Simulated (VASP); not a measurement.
A run of VASP 6.6.1 is set up as follows.

File INCAR:

```
SYSTEM = SnTe
ALGO = Normal
EDIFF = 1E-6
ENCUT = 500
GGA_COMPAT = .FALSE.
ISIF = 2
ISMEAR = 0
LASPH = .TRUE.
LCHARG = .FALSE.
LREAL = .FALSE.
LWAVE = .FALSE.
NBANDS = 17
NELM = 120
PREC = Accurate
SIGMA = 0.1
```

The input KPOINTS:

```
k-points
0
G
  10 10 10
  0 0 0
```

POSCAR

```
SnTe
1.0
    0.0000000000      3.1180027078      3.1180027078
    3.1180027078      0.0000000000      3.1180027078
    3.1180027078      3.1180027078      0.0000000000
Sn Te
1 1
Direct
    0.0000000000      0.0000000000      0.0000000000
    0.5000000000      0.5000000000      0.5000000000
```

Potentials or basis: VASP PAW LDA potentials, release 64 (Sn_d, Te).

Command:

```sh
$ cat potpaw_LDA.64/Sn_d/POTCAR potpaw_LDA.64/Te/POTCAR > POTCAR
$ mpirun -np 1 vasp_std > vasp.out
```

Task: What does it give for the band gap on the k mesh?

Result: 0.21 eV.

Task: Estimate the pressure.

Result: 0.0 GPa.

Caveat: semilocal functionals underestimate gaps, and a narrow one can read as zero; spin-orbit coupling is left out, which moves the levels of the heavy elements. A k mesh can miss the band edges.

Run time: the LDA single point behind this (2 atoms in its input) took 14 s (wall time) on one MPI rank of Intel Xeon 8481C. The host was shared with other jobs.
